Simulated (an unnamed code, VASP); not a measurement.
# One calculation of LiH, two programs

```xyz
2
Lattice="0.0000 2.0086 2.0086 2.0086 0.0000 2.0086 2.0086 2.0086 0.0000" Properties=species:S:1:pos:R:3 pbc="T T T"
Li    0.0000    0.0000    0.0000
H     2.0086    2.0086    2.0086
```

Alike in both runs: task relaxation of cell and atoms; functional LDA; k mesh 8 × 8 × 8; occupations gaussian, width 0.02 eV; no spin polarisation.

|  | VASP | unnamed code |
| --- | --- | --- |
| version | VASP 6.6.1 | unnamed code |
| potentials or method | VASP PAW LDA potentials, release 64 (Li_sv, H), cutoff 750 eV | scalar-relativistic, plane waves, PAW |
| valence electrons in the cell | 4 | 4 |

|  | VASP | unnamed code | unnamed code less VASP |
| --- | --- | --- | --- |
| gap on the k mesh at the Fermi level, each at its own relaxed structure (eV) | 2.53 | 2.54 | +0.007 |
| relaxed volume (Å³/atom) | 7.44 | 7.46 | +0.022 |
| relaxed cell length with the largest relative difference (Å) | 2.761 | 2.764 | +0.0027 |

LDA's correlation is that of Perdew and Zunger in VASP and of Perdew and Wang (1992) in the unnamed code.

Time and hardware:

|  | VASP | unnamed code |
| --- | --- | --- |
| wall time | not given | 0.6 s |
| run on | 1 core | 4 threads |
| processor | Intel Xeon 6975P-C (Granite Rapids) | AMD EPYC 9R45 (Zen 5) |
| launch command | `mpirun -np 1 vasp_std > vasp.out` | `dft run input.yaml --threads 4 --pin off --max-ram 10240MiB --backend cpu --events-out ev --progress --plain --runs-dir out` |

Each run was timed once on a shared host, so it is rough. The unnamed code's time covers its whole relaxation, of 7 steps. The unnamed code was a development build.
